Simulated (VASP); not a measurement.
A run of VASP 6.6.1 is set up as follows.

INCAR

```
PREC = Accurate
ENCUT = 520
EDIFF = 1E-6
ISMEAR = 1
SIGMA = 0.15
LREAL = False
LASPH = True
NELM = 80
ALGO = Normal
ISIF = 2
LWAVE = False
LCHARG = False
NBANDS = 16
```

The input KPOINTS:

```
Automatic mesh
0
Gamma
  5 5 5
```

Contents of POSCAR:

```
LaMg3
1.0
    4.7526530000      0.0000000000      0.0000000000
    0.0000000000      4.7526530000      0.0000000000
    0.0000000000      0.0000000000      4.9668650000
La Mg
1 3
Direct
    0.0420817594      0.0000000000      0.0000000000
    0.5000000000      0.0000000000      0.5000000000
    0.5000000000      0.5000000000      0.0000000000
    0.0000000000      0.5000000000      0.5000000000
```

Potentials or basis: VASP PAW LDA potentials, release 64 (La, Mg).

Launch:

```bash
$ cat potpaw_LDA.64/La/POTCAR potpaw_LDA.64/Mg/POTCAR > POTCAR
$ mpirun -np 1 vasp_std > vasp.out
```

Question: Predict the pressure.

Answer: -2.4 GPa.

Question: What does it give for the largest force?

Answer: 0.921 eV/Å.

Forces in eV/Å, atoms in the order of the input:
```
La  -0.921  0.000  0.000
Mg   0.352  0.000  0.000
Mg   0.456  0.000  0.000
Mg   0.113  0.000  0.000
```

The LDA single point behind this (4 atoms in its input) took 30 s of wall time on one MPI rank of Intel Xeon Platinum 8375C (Ice Lake). The host was shared, so the time is rough.
